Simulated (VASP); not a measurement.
# Hf8Si7O32 (a cell with a defect) in VASP: further runs, part 2 of 2

VASP 6.6.1.

### 4 Relaxation of the atoms, PBE (atoms taken out)

File INCAR:

```
ALGO     = Normal         # electronic algorithm
EDIFF    = 1E-6           # SCF threshold, eV
EDIFFG   = -0.025         # ionic threshold
ENCUT    = 520            # plane-wave cutoff, eV
GGA      = PE             # functional
IBRION   = 2              # ionic algorithm
ISIF     = 2              # what is computed and relaxed
ISMEAR   = 0              # smearing method
LASPH    = T              # aspherical terms in the spheres
LCHARG   = F              # write CHGCAR
LREAL    = Auto         
LUSENCCL = F            
LWAVE    = F              # write WAVECAR
NELECT   = 302.0        
NELM     = 60             # most SCF steps
NSW      = 65             # ionic steps
PREC     = Accurate       # precision mode
SIGMA    = 0.01           # smearing width, eV
```

File KPOINTS:

```
Automatic mesh
0
Gamma
  2 2 2
  0.5 0.5 0.5
```

File POSCAR:

```
Hf8Si7O32
1.0
    0.0000000000      6.6454904175     -6.0144475520
   -6.6454904175      0.0000000000      6.0144475520
    6.6454904175      0.0000000000      6.0144475520
Hf Si O
8 7 32
Direct
    0.5000000000      0.3750000000      0.3750000000
    0.0000000000      0.1160011631      0.6160011631
    0.5000000000      0.8750000000      0.8750000000
    0.0000000000      0.6339988369      0.1339988369
    0.4958670267      0.2494953401      0.7494953401
    0.0000000000     -0.0036283134      0.0005046599
    0.5041329733      0.7536283134      0.2536283134
    0.0000000000      0.5005046599      0.4963716866
    0.5000000000      0.6250000000      0.6250000000
    1.0000000000      0.3750000000      0.8750000000
    0.5000000000      0.1250000000      0.1250000000
    0.4964629387      0.0002954769      0.5002954769
    0.0000000000      0.7497045231      0.7461674618
    0.5035370613      0.5038325382      0.0038325382
    0.0000000000      0.2461674618      0.2497045231
    0.3190281532      0.8183633773      0.3183633773
    0.8144272883      0.5676828021      0.5642188743
    0.3153487849      0.3228647169      0.8228647169
    0.8144272883      0.0642188743      0.0676828021
    0.0000000000      0.6724128618      0.3682761356
    0.5039528566      0.4452602486      0.6280015488
    0.0000000000      0.1926820422      0.8787002046
    0.4960471434      0.9413073919      0.1240486922
    0.1855727117      0.2497915861      0.2532555139
    0.6846512151      0.0075159320      0.5075159320
    0.1855727117      0.7532555139      0.7497915861
    0.6809718468      0.4993352241     -0.0006647759
    0.0000000000      0.8682761356      0.1724128618
    0.4960471434      0.6240486922      0.4413073919
    1.0000000000      0.3787002046      0.6926820422
    0.5039528566      0.1280015488      0.9452602486
    0.1958632738      0.0775871382      0.5775871382
    0.6827413002      0.8086926081      0.8047397514
    0.1860181624      0.5573179578      0.0573179578
    0.6827413002      0.3047397514      0.3086926081
    1.0000000000      0.2506647759      0.4316366227
    0.4965360722      0.9967444861      0.6823171979
    1.0000000000      0.7424840680      0.9271352831
    0.5034639278      0.5002084139      0.1857811257
    0.8041367262      0.8817238644      0.3817238644
    0.3172586998      0.6219984512      0.6259513078
    0.8139818376      0.3712997954      0.8712997954
    0.3172586998      0.1259513078      0.1219984512
    0.4965360722      0.1823171979      0.4967444861
    0.0000000000      0.9316366227      0.7506647759
    0.5034639278      0.6857811257      1.0002084139
    0.0000000000      0.4271352831      0.2424840680
```

Potentials or basis: VASP PAW PBE potentials, release 64 (Hf_pv, Si, O).

Launch:

```bash
$ cat potpaw_PBE.64/Hf_pv/POTCAR potpaw_PBE.64/Si/POTCAR potpaw_PBE.64/O/POTCAR > POTCAR
$ mpirun -np 1 vasp_std > vasp.out
```

OUTCAR:

```text
EDIFF = 1E-6
   EDIFFG = -0.025
   ENCUT = 520
   GGA = PE
   IBRION = 2
   ISIF = 2
   ISMEAR = 0
   LASPH = T
   LREAL = Auto
   NELECT = 302.0
   NELM = 60
   NSW = 65
   PREC = Accurate

 ion  position               nearest neighbor table
   1  0.500  0.375  0.375-  39 2.13  44 2.13  17 2.13  24 2.13  35 2.27  29 2.27  43 2.27  21 2.27
                             9 3.01  11 3.01   7 3.66   8 3.66   5 3.66   6 3.66
   2  0.000  0.116  0.616-  32 2.09  40 2.09  36 2.14  45 2.14  18 2.18  25 2.18  22 2.39  30 2.39
                            10 3.12   7 3.57   5 3.57   8 3.71   6 3.71
   3  0.500  0.875  0.875-  37 2.13  46 2.13  19 2.13  26 2.13  33 2.27  23 2.27  41 2.27  31 2.27
                             9 3.01  11 3.01   6 3.66   7 3.66   5 3.66   8 3.66
   4  0.000  0.634  0.134-  20 2.09  28 2.09  27 2.14  16 2.14  38 2.18  47 2.18  42 2.39  34 2.39
                            10 3.12   8 3.57   6 3.57   7 3.71   5 3.71
   5  0.496  0.249  0.749-  32 2.01  31 2.15  21 2.15  42 2.16  27 2.26  37 2.29  44 2.29  18 2.31
                            12 3.00  14 3.01   2 3.57   1 3.66   3 3.66   4 3.71
   6  0.000  0.996  0.001-  28 2.01  33 2.15  43 2.15  22 2.16  45 2.26  19 2.29  24 2.29  38 2.31
                            15 3.00  13 3.01   4 3.57   1 3.66   3 3.66   2 3.71
   7  0.504  0.754  0.254-  40 2.01  29 2.15  23 2.15  34 2.16  16 2.26  39 2.29  46 2.29  25 2.31
                            14 3.00  12 3.01   2 3.57   1 3.66   3 3.66   4 3.71
   8  0.000  0.501  0.496-  20 2.01  35 2.15  41 2.15  30 2.16  36 2.26  17 2.29  26 2.29  47 2.31
                            13 3.00  15 3.01   4 3.57   3 3.66   1 3.66   2 3.71
   9  0.500  0.625  0.625-  21 1.63  41 1.63  33 1.63  29 1.63   1 3.01   3 3.01
  10  0.000  0.375  0.875-  34 1.64  42 1.64  22 1.64  30 1.64   2 3.12   4 3.12
  11  0.500  0.125  0.125-  31 1.63  43 1.63  35 1.63  23 1.63   1 3.01   3 3.01
  12  0.496  0.000  0.500-  16 1.63  25 1.63  37 1.63  44 1.63   5 3.00   7 3.01
  13  0.000  0.750  0.746-  45 1.63  38 1.63  26 1.63  17 1.63   8 3.00   6 3.01
  14  0.504  0.504  0.004-  27 1.63  18 1.63  39 1.63  46 1.63   7 3.00   5 3.01
  15  0.000  0.246  0.250-  36 1.63  47 1.63  24 1.63  19 1.63   6 3.00   8 3.01
  16  0.319  0.818  0.318-  12 1.63   4 2.14   7 2.26
  17  0.814  0.568  0.564-  13 1.63   1 2.13   8 2.29
[... 16 lines left out ...]
  34  0.186  0.557  0.057-  10 1.64   7 2.16   4 2.39
  35  0.683  0.305  0.309-  11 1.63   8 2.15   1 2.27
  36  0.000  0.251  0.432-  15 1.63   2 2.14   8 2.26
  37  0.497  0.997  0.682-  12 1.63   3 2.13   5 2.29
  38  0.000  0.742  0.927-  13 1.63   4 2.18   6 2.31
[... 269 lines left out ...]

  FORCE on cell =-STRESS in cart. coord.  units (eV):
  Direction    XX          YY          ZZ          XY          YZ          ZX
  --------------------------------------------------------------------------------------
  -------------------------------------------------------------------------------------
  Total       18.3022373     18.3022373     17.9846263      0.0000000      0.0000000     -0.0000000
  in kB       55.1994761     55.1994761     54.2415623      0.0000000      0.0000000     -0.0000000
  external PRESSURE =      54.8801715 kB  Pullay stress =       0.0000000 kB
[... 224 lines left out ...]
  FREE ENERGIE OF THE ION-ELECTRON SYSTEM (eV)
  ---------------------------------------------------
  free  energy   TOTEN  =      -407.9559676200 eV

  energy  without entropy=     -407.9506807111  energy(sigma->0) =     -407.95332417

[... ionic steps 4 to 11 ...]

--------------------------------------- Ionic step       12  -------------------------------------------

 number of electron     302.0000002 magnetization

------------------------ aborting loop because EDIFF is reached ----------------------------------------
[... 157 lines left out ...]
--------------------------------------- Ionic step       14  -------------------------------------------

 number of electron     302.0000003 magnetization

 Free energy of the ion-electron system (eV)
  ---------------------------------------------------
  ext. energy  EPLUGINS =         0.00000000
  ---------------------------------------------------
  free energy    TOTEN  =      -407.96250602 eV

  energy without entropy =     -407.95725746  energy(sigma->0) =     -407.95988174

 E-fermi :   2.9583     XC(G=0): -10.8459

 val. band max:        2.9556417483   @ k =  -0.2500   0.2500   0.2500
 cond. band min:       2.9610047749   @ k =   0.2500   0.2500   0.2500
 fundamental gap:      0.0053630265
 Fermi energy:         2.9583231878

 k-point     1 :       0.2500    0.2500    0.2500
  band No.  band energies     occupation
      1     -27.0658      2.00000
      2     -27.0658      2.00000
      3     -27.0601      2.00000
      4     -27.0523      2.00000
      5     -27.0481      2.00000
      6     -27.0401      2.00000
[... 487 lines left out ...]
    162       8.7531      0.00000
    163       8.9056      0.00000
 [bands above 163 left out]

------------------------ aborting loop because EDIFF is reached ----------------------------------------

  FORCE on cell =-STRESS in cart. coord.  units (eV):
  Direction    XX          YY          ZZ          XY          YZ          ZX
  --------------------------------------------------------------------------------------
  -------------------------------------------------------------------------------------
  Total       18.8283580     18.8283580     18.9325304      0.0000000      0.0000000     -0.0000000
  in kB       56.7862540     56.7862540     57.1004374      0.0000000      0.0000000     -0.0000000
  external PRESSURE =      56.8909818 kB  Pullay stress =       0.0000000 kB
[... 62 lines left out ...]
  FREE ENERGIE OF THE ION-ELECTRON SYSTEM (eV)
  ---------------------------------------------------
  free  energy   TOTEN  =      -407.9625060158 eV

  energy  without entropy=     -407.9572574644  energy(sigma->0) =     -407.95988174

 reached required accuracy - stopping structural energy minimisation
```

Wall time 15 min (1 × NVIDIA H100 80GB with 1 thread of AMD EPYC 7R13 (Zen 3), shared host); peak memory 1.6 GiB.

What came out:

- Free energy: -407.9625 eV
- Energy gained by relaxing: 0.5 meV/atom
- Ionic steps: 14
- Largest force after relaxing: 0.011 eV/Å

Forces in eV/Å, atoms in the order of the input:
```
Hf   0.000  0.000  0.000
Hf   0.000  0.000  0.011
Hf   0.000  0.000  0.000
Hf   0.000  0.000 -0.011
Hf   0.000 -0.009 -0.002
Hf   0.009  0.000  0.002
Hf   0.000  0.009 -0.002
Hf  -0.009  0.000  0.002
Si   0.000  0.000  0.000
Si   0.000  0.000  0.000
Si   0.000  0.000  0.000
Si   0.000 -0.006  0.002
Si  -0.006  0.000 -0.002
Si   0.000  0.006  0.002
Si   0.006  0.000 -0.002
O    0.000 -0.009 -0.002
O   -0.008 -0.002 -0.001
O    0.000  0.003  0.003
O    0.008 -0.002 -0.001
O   -0.005  0.000 -0.002
O   -0.003  0.003 -0.003
O   -0.005  0.000  0.000
O   -0.003 -0.003 -0.003
O    0.008  0.002 -0.001
O    0.000 -0.003  0.003
O   -0.008  0.002 -0.001
O    0.000  0.009 -0.002
O    0.005  0.000 -0.002
O    0.003 -0.003 -0.003
O    0.005  0.000  0.000
O    0.003  0.003 -0.003
O    0.000 -0.005  0.002
O   -0.003 -0.003  0.003
O    0.000 -0.005  0.000
O    0.003 -0.003  0.003
O    0.009  0.000  0.002
O    0.002 -0.008  0.001
O   -0.003  0.000 -0.003
O    0.002  0.008  0.001
O    0.000  0.005  0.002
O    0.003  0.003  0.003
O    0.000  0.005  0.000
O   -0.003  0.003  0.003
O   -0.002 -0.008  0.001
O   -0.009  0.000  0.002
O   -0.002  0.008  0.001
O    0.003  0.000 -0.003
```

The path:
```csv
step,energy change (eV),largest force (eV/Å),pressure (GPa)
1,0.0000,0.2501,5.49
2,0.0015,0.2758,5.23
3,-0.0159,0.0884,5.35
4,-0.0183,0.0736,5.53
5,-0.0183,0.0661,5.51
6,-0.0199,0.0479,5.56
7,-0.0204,0.1002,5.59
8,-0.0211,0.0359,5.61
9,-0.0211,0.0379,5.61
10,-0.0215,0.0320,5.63
11,-0.0219,0.0340,5.67
12,-0.0222,0.0291,5.69
13,-0.0223,0.0280,5.69
14,-0.0225,0.0113,5.69
```

Final structure:
```
Hf Si O
1.0
     0.00000    6.64549   -6.01445
    -6.64549    0.00000    6.01445
     6.64549    0.00000    6.01445
Hf Si O
8 7 32
Direct
  0.50000 0.37500 0.37500
  0.00000 0.11593 0.61593
  0.50000 0.87500 0.87500
  0.00000 0.63407 0.13407
  0.49551 0.24956 0.74956
  0.00000 0.99595 0.00044
  0.50449 0.75405 0.25405
  0.00000 0.50044 0.49595
  0.50000 0.62500 0.62500
  0.00000 0.37500 0.87500
  0.50000 0.12500 0.12500
  0.49600 0.00064 0.50064
  0.00000 0.74936 0.74536
  0.50400 0.50464 0.00464
  0.00000 0.24536 0.24936
  0.31914 0.81833 0.31833
  0.81403 0.56694 0.56317
  0.31430 0.32381 0.82381
  0.81403 0.06317 0.06694
  0.00000 0.66989 0.36723
  0.50362 0.44474 0.62769
  0.00000 0.19233 0.87866
  0.49638 0.94112 0.12408
  0.18597 0.24914 0.25291
  0.68570 0.00952 0.50952
  0.18597 0.75291 0.74914
  0.68086 0.49919 0.99919
  0.00000 0.86723 0.16989
  0.49638 0.62408 0.44112
  0.00000 0.37866 0.69233
  0.50362 0.12769 0.94474
  0.19734 0.08011 0.58011
  0.68296 0.80888 0.80527
  0.18633 0.55767 0.05767
  0.68296 0.30526 0.30888
  0.00000 0.25081 0.43167
  0.49623 0.99709 0.68306
  0.00000 0.74048 0.92619
  0.50377 0.50086 0.18683
  0.80266 0.88277 0.38277
  0.31704 0.62231 0.62592
  0.81367 0.37134 0.87134
  0.31704 0.12592 0.12231
  0.49623 0.18306 0.49709
  0.00000 0.93167 0.75081
  0.50377 0.68683 0.00086
  0.00000 0.42619 0.24048
```

Caveat: the k points lie up to 0.42 Å⁻¹ apart; the cell carries a net charge on a neutralising background, which shifts energy and pressure; the cell differs from its parent crystal (atoms taken out); the cell is charged against a uniform background, so pressure and absolute levels hang on convention; spin-orbit coupling is left out, which moves the levels of the heavy elements.
